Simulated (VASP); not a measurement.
# W16F (a cell with a defect) in VASP: further runs, part 3 of 3

VASP 6.6.1. Earlier steps stand in the parts before.

**5. Relaxation of the atoms, LDA**

INCAR reads:

```
PREC = Accurate
ENCUT = 520
EDIFF = 1E-7
ISMEAR = 0
SIGMA = 0.05
LREAL = Auto
LASPH = T
NELM = 60
ALGO = Normal
ISIF = 2
LWAVE = F
LCHARG = F
IBRION = 2
NSW = 80
EDIFFG = -0.03
KPAR = 4
```

KPOINTS reads:

```
Automatic mesh
0
Gamma
  3 3 3
```

POSCAR reads:

```
W16F
1.0
    6.3200000000      0.0000000000      0.0000000000
    0.0000000000      6.3200000000      0.0000000000
    0.0000000000      0.0000000000      6.3200000000
W F
16 1
Direct
    0.0000000000      0.0000000000      0.0000000000
    0.5000000000      0.0000000000      0.0000000000
    0.0000000000      0.5000000000      0.0000000000
    0.0000000000      0.0000000000      0.5000000000
    0.2500000000      0.2500000000      0.2500000000
    0.5000000000      0.5000000000      0.0000000000
    0.5000000000      0.0000000000      0.5000000000
    0.7500000000      0.2500000000      0.2500000000
    0.0000000000      0.5000000000      0.5000000000
    0.2500000000      0.7500000000      0.2500000000
    0.2500000000      0.2500000000      0.7500000000
    0.5000000000      0.5000000000      0.5000000000
    0.7500000000      0.7500000000      0.2500000000
    0.7500000000      0.2500000000      0.7500000000
    0.2500000000      0.7500000000      0.7500000000
    0.7500000000      0.7500000000      0.7500000000
    0.2456951600      0.0042922900     -0.1366507200
```

Potentials or basis: VASP PAW LDA potentials, release 64 (W_sv, F).

On the command line:

```console
> cat potpaw_LDA.64/W_sv/POTCAR potpaw_LDA.64/F/POTCAR > POTCAR
> mpirun -np 4 vasp_std > vasp.out
```

OUTCAR:

```text
PREC = Accurate
   ENCUT = 520
   EDIFF = 1E-7
   ISMEAR = 0
   LREAL = Auto
   LASPH = T
   NELM = 60
   ISIF = 2
   IBRION = 2
   NSW = 80
   EDIFFG = -0.03

 ion  position               nearest neighbor table
   1  0.000  0.000  0.000-  17 1.78   8 2.74  10 2.74  11 2.74  13 2.74  14 2.74  15 2.74  16 2.74
                             5 2.74   2 3.16   3 3.16   4 3.16   4 3.16   3 3.16   2 3.16
   2  0.500  0.000  0.000-  17 1.82   8 2.74  10 2.74  11 2.74  13 2.74  14 2.74  15 2.74  16 2.74
                             5 2.74   7 3.16   1 3.16   6 3.16   7 3.16   6 3.16   1 3.16
   3  0.000  0.500  0.000-   5 2.74   8 2.74  10 2.74  11 2.74  13 2.74  14 2.74  15 2.74  16 2.74
                             6 3.16   1 3.16   9 3.16   9 3.16   1 3.16   6 3.16
   4  0.000  0.000  0.500-   5 2.74   8 2.74  10 2.74  11 2.74  13 2.74  14 2.74  15 2.74  16 2.74
                             7 3.16   1 3.16   9 3.16   1 3.16   9 3.16   7 3.16
   5  0.250  0.250  0.250-   1 2.74   2 2.74   3 2.74   4 2.74   6 2.74   7 2.74   9 2.74  12 2.74
                            10 3.16  11 3.16   8 3.16  11 3.16  10 3.16   8 3.16
   6  0.500  0.500  0.000-   5 2.74   8 2.74  10 2.74  11 2.74  13 2.74  14 2.74  15 2.74  16 2.74
                             3 3.16  12 3.16   2 3.16  12 3.16   2 3.16   3 3.16
   7  0.500  0.000  0.500-   5 2.74   8 2.74  10 2.74  11 2.74  13 2.74  14 2.74  15 2.74  16 2.74
                             4 3.16  12 3.16   2 3.16   2 3.16  12 3.16   4 3.16
   8  0.750  0.250  0.250-   1 2.74   2 2.74   3 2.74   4 2.74   6 2.74   7 2.74   9 2.74  12 2.74
                             5 3.16  13 3.16  14 3.16  14 3.16  13 3.16   5 3.16
   9  0.000  0.500  0.500-   5 2.74   8 2.74  10 2.74  11 2.74  13 2.74  14 2.74  15 2.74  16 2.74
                             4 3.16  12 3.16   3 3.16   3 3.16   4 3.16  12 3.16
  10  0.250  0.750  0.250-   1 2.74   2 2.74   3 2.74   4 2.74   6 2.74   7 2.74   9 2.74  12 2.74
                             5 3.16  13 3.16  15 3.16  15 3.16   5 3.16  13 3.16
  11  0.250  0.250  0.750-  17 1.71   2 2.74   3 2.74   4 2.74   6 2.74   7 2.74   9 2.74  12 2.74
                             1 2.74  14 3.16  15 3.16   5 3.16   5 3.16  15 3.16  14 3.16
  12  0.500  0.500  0.500-   5 2.74   8 2.74  10 2.74  11 2.74  13 2.74  14 2.74  15 2.74  16 2.74
                             7 3.16   6 3.16   9 3.16   6 3.16   7 3.16   9 3.16
  13  0.750  0.750  0.250-   1 2.74   2 2.74   3 2.74   4 2.74   6 2.74   7 2.74   9 2.74  12 2.74
                            10 3.16   8 3.16  16 3.16  16 3.16   8 3.16  10 3.16
  14  0.750  0.250  0.750-   1 2.74   2 2.74   3 2.74   4 2.74   6 2.74   7 2.74   9 2.74  12 2.74
                            11 3.16   8 3.16  16 3.16   8 3.16  16 3.16  11 3.16
  15  0.250  0.750  0.750-  17 1.76   2 2.74   3 2.74   4 2.74   6 2.74   7 2.74   9 2.74  12 2.74
                             1 2.74  10 3.16  16 3.16  11 3.16  10 3.16  11 3.16  16 3.16
  16  0.750  0.750  0.750-   1 2.74   2 2.74   3 2.74   4 2.74   6 2.74   7 2.74   9 2.74  12 2.74
                            13 3.16  14 3.16  15 3.16  13 3.16  14 3.16  15 3.16
  17  0.246  0.004  0.863-  11 1.71  15 1.76   1 1.78   2 1.82

  LATTYP: Found a simple cubic cell.
 ALAT       =     6.3200000000

  Lattice vectors:

 A1 = (   6.3200000000,   0.0000000000,   0.0000000000)
 A2 = (   0.0000000000,   6.3200000000,   0.0000000000)
 A3 = (   0.0000000000,   0.0000000000,   6.3200000000)

Analysis of symmetry for initial positions (statically):
=====================================================================
 Subroutine PRICEL returns:
 Original cell was already a primitive cell.

 Routine SETGRP: Setting up the symmetry group for a
 simple cubic supercell.

 Subroutine GETGRP returns: Found  1 space group operations
 (whereof  1 operations were pure point group operations)
 out of a pool of 48 trial point group operations.

The static configuration has the point symmetry C_1 .

Analysis of symmetry for dynamics (positions and initial velocities):
=====================================================================
 Subroutine PRICEL returns:
 Original cell was already a primitive cell.

 Routine SETGRP: Setting up the symmetry group for a
[... 135 lines left out ...]
   PSTRESS=    0.0 pullay stress
   NELECT =     231.0000    total number of electrons
   NUPDOWN=      -1.0000    fix difference up-down
   EMIN   =  10.00;   EMAX   =-10.00  energy-range for DOS
   EFERMI =   0.00;   METHOD = LEGACY
   ISMEAR =     0;   SIGMA  =   0.05  broadening in eV -4-tet -1-fermi 0-gaus
   EFERMI_NEDOS =   21; number of points for ismear=-14 and -15
   IALGO  =     38    algorithm
   IMIX   =      4    mixing-type and parameters
     AMIX     =   0.40;   BMIX     =  1.00
     AMIX_MAG =   1.60;   BMIX_MAG =  1.00
  volume/ion in A,a.u.               =      14.85       100.21
  Fermi-wavevector in a.u.,A,eV,Ry     =   1.589382  3.003497 34.370175  2.526137
  Thomas-Fermi vector in A             =   2.688240
   LORBIT       =      0    0 simple, 1 ext, 2 COOP (PROOUT), +10 PAW based schemes
   GGA     = CA    functional components
   LHFCALC =     F    Hartree Fock is set to
   AEXX    =    0.0000 exact exchange contribution
   IVDW    =     0    specifies the selected vdW correction
   LEPSILON=     F    determine dielectric tensor
   LRPA    =     F    only Hartree local field effects (RPA)
 conjugate gradient relaxation of ions
 non-spin polarized calculation
 Gauss-broadening in eV      SIGMA  =   0.05
  energy-cutoff  :      520.00
  volume of cell :      252.44
 maximum number of plane-waves:      6859
   NGX = 23   NGY = 23   NGZ = 23

--------------------------------------- Ionic step        1  -------------------------------------------

 number of electron     231.0000011 magnetization

 Free energy of the ion-electron system (eV)
  ---------------------------------------------------
  ext. energy  EPLUGINS =         0.00000000
  ---------------------------------------------------
  free energy    TOTEN  =      -220.79341919 eV

  energy without entropy =     -220.77722985  energy(sigma->0) =     -220.78532452

------------------------ aborting loop because EDIFF is reached ----------------------------------------

  FORCE on cell =-STRESS in cart. coord.  units (eV):
  Direction    XX          YY          ZZ          XY          YZ          ZX
  --------------------------------------------------------------------------------------
  -------------------------------------------------------------------------------------
  Total       20.1206536     32.6013854     14.9816220      0.1354326     -2.3863724     -1.9768388
  in kB      127.7030976    206.9166332     95.0863514      0.8595723    -15.1459866    -12.5467318
  external PRESSURE =     143.2353608 kB  Pullay stress =       0.0000000 kB
[... 134 lines left out ...]
  FREE ENERGIE OF THE ION-ELECTRON SYSTEM (eV)
  ---------------------------------------------------
  free  energy   TOTEN  =      -225.1099330429 eV

  energy  without entropy=     -225.1028279509  energy(sigma->0) =     -225.10638050

[... ionic steps 4 to 13 ...]

--------------------------------------- Ionic step       14  -------------------------------------------

 number of electron     230.9999991 magnetization

------------------------ aborting loop because EDIFF is reached ----------------------------------------
[... 97 lines left out ...]
--------------------------------------- Ionic step       16  -------------------------------------------

 number of electron     230.9999991 magnetization

 Free energy of the ion-electron system (eV)
  ---------------------------------------------------
  ext. energy  EPLUGINS =         0.00000000
  ---------------------------------------------------
  free energy    TOTEN  =      -225.45806163 eV

  energy without entropy =     -225.44792092  energy(sigma->0) =     -225.45299127

 E-fermi :  11.7090     XC(G=0): -13.9698

 val. band max:       11.6565340497   @ k =   0.0000  -0.3333   0.3333
 cond. band min:      11.7322810410   @ k =  -0.3333   0.0000   0.3333
 fundamental gap:      0.0757469913
 Fermi energy:        11.7089605480

 k-point     1 :       0.0000    0.0000    0.0000
  band No.  band energies     occupation
      1     -62.0792      2.00000
      2     -62.0451      2.00000
      3     -62.0102      2.00000
      4     -62.0094      2.00000
      5     -61.8952      2.00000
      6     -61.8484      2.00000
[... 1809 lines left out ...]
    126      13.5247      0.00000
    127      13.5965      0.00000
 [bands above 127 left out]

------------------------ aborting loop because EDIFF is reached ----------------------------------------

  FORCE on cell =-STRESS in cart. coord.  units (eV):
  Direction    XX          YY          ZZ          XY          YZ          ZX
  --------------------------------------------------------------------------------------
  -------------------------------------------------------------------------------------
  Total       10.8092552     10.7918364     15.1299061      0.0000461     -0.0644448     -0.0861603
  in kB       68.6048970     68.4943425     96.0274909      0.0002924     -0.4090227     -0.5468482
  external PRESSURE =      77.7089102 kB  Pullay stress =       0.0000000 kB
[... 32 lines left out ...]
  FREE ENERGIE OF THE ION-ELECTRON SYSTEM (eV)
  ---------------------------------------------------
  free  energy   TOTEN  =      -225.4580616274 eV

  energy  without entropy=     -225.4479209197  energy(sigma->0) =     -225.45299127

 reached required accuracy - stopping structural energy minimisation
```

It took 41 min on 4 MPI ranks of Intel Xeon Platinum 8124M at 3.00GHz (Skylake/Cascade Lake), shared host; peak memory 0.5 GiB.

What came out:

```yaml
Free_energy: -225.4581 eV
Energy_gained_by_relaxing: 274.4 meV/atom
Ionic_steps: 16
Pressure_after_relaxing: 7.8 GPa
Largest_force_after_relaxing: 0.021 eV/Å
Band_gap_on_the_k_mesh: zero (an odd number of electrons rules out a gap without spin polarisation)
```

Forces in eV/Å, atoms in the order of the input:
```
W    0.003  0.004 -0.006
W    0.016  0.004  0.010
W   -0.005  0.002  0.001
W    0.004  0.003 -0.003
W   -0.001  0.000  0.008
W    0.001  0.002  0.005
W   -0.008  0.002 -0.006
W    0.000  0.000 -0.003
W    0.003 -0.001 -0.005
W   -0.001  0.003  0.008
W   -0.005 -0.016  0.012
W   -0.008 -0.002 -0.005
W    0.001  0.004 -0.003
W   -0.003  0.003 -0.008
W   -0.005  0.007  0.004
W   -0.003  0.001 -0.010
F    0.011 -0.015  0.001
```

Step by step:
```
step  energy change (eV)  largest force (eV/Å)  pressure (GPa)
   1              0.0000               14.9706           14.32
   2              7.1406               28.8211           34.14
   3             -4.3165                3.0210            8.80
   4             -4.3805                2.1413            8.48
   5             -4.3894                1.7522            8.37
   6             -4.5583                1.9371            7.97
   7             -4.6207                0.7274            7.86
   8             -4.6506                0.2817            7.74
   9             -4.6518                0.2394            7.75
  10             -4.6601                0.1631            7.79
  11             -4.6611                0.2177            7.81
  12             -4.6640                0.1033            7.78
  13             -4.6640                0.0959            7.78
  14             -4.6645                0.0458            7.76
  15             -4.6645                0.0336            7.77
  16             -4.6646                0.0211            7.77
```

Final structure:
```
CELL_PARAMETERS angstrom
6.32000 0.00000 0.00000
0.00000 6.32000 0.00000
0.00000 0.00000 6.32000
ATOMIC_POSITIONS crystal
W 0.96950 0.00008 0.02078
W 0.52928 0.00008 0.02014
W 0.99862 0.50017 0.00133
W 0.99875 0.00018 0.49637
W 0.24983 0.25122 0.25222
W 0.50107 0.50017 0.00122
W 0.50088 0.00018 0.49644
W 0.74970 0.25512 0.25377
W 0.99481 0.50030 0.49493
W 0.24984 0.74918 0.25217
W 0.24998 0.28051 0.72779
W 0.50493 0.50030 0.49486
W 0.74969 0.74521 0.25382
W 0.74985 0.25143 0.74746
W 0.24998 0.72050 0.72828
W 0.74985 0.74893 0.74755
F 0.24914 0.00072 0.87422
```

Levels at points of the mesh, in eV from the Fermi level:
| k point | band 112 | band 113 | band 114 | band 115 | band 116 | band 117 | band 118 | band 119 |
| --- | --- | --- | --- | --- | --- | --- | --- | --- |
| (0.00, 0.00, 0.00) | -0.55 | -0.51 | 0.04 | 0.09 | 0.09 | 0.54 | 0.71 | 0.83 |

Caveat: spin-orbit coupling is left out, which moves the levels of the heavy elements.

**6. Summary**

```tsv
task	cell	gap on the mesh (eV)	pressure (GPa)	largest force (eV/Å)
single point	as given, atomic positions A	none	7.8	0.12
single point	as given, atomic positions B	none	7.8	0.12
relaxation of the atoms	atoms relaxed, atomic positions C	none	7.8	0.02
```

Alike in all rows: level LDA; potentials or basis VASP PAW LDA potentials, release 64 (W_sv, F); no spin polarisation; k mesh 3 × 3 × 3; cutoff (eV) 520; smearing gaussian 0.05 eV.

Caveats: spin-orbit coupling is left out, which moves the levels of the heavy elements.

Absolute energies hang on the potentials; compare differences alone.

The gap in the log of VASP goes by the Fermi energy; the results here count the filled bands.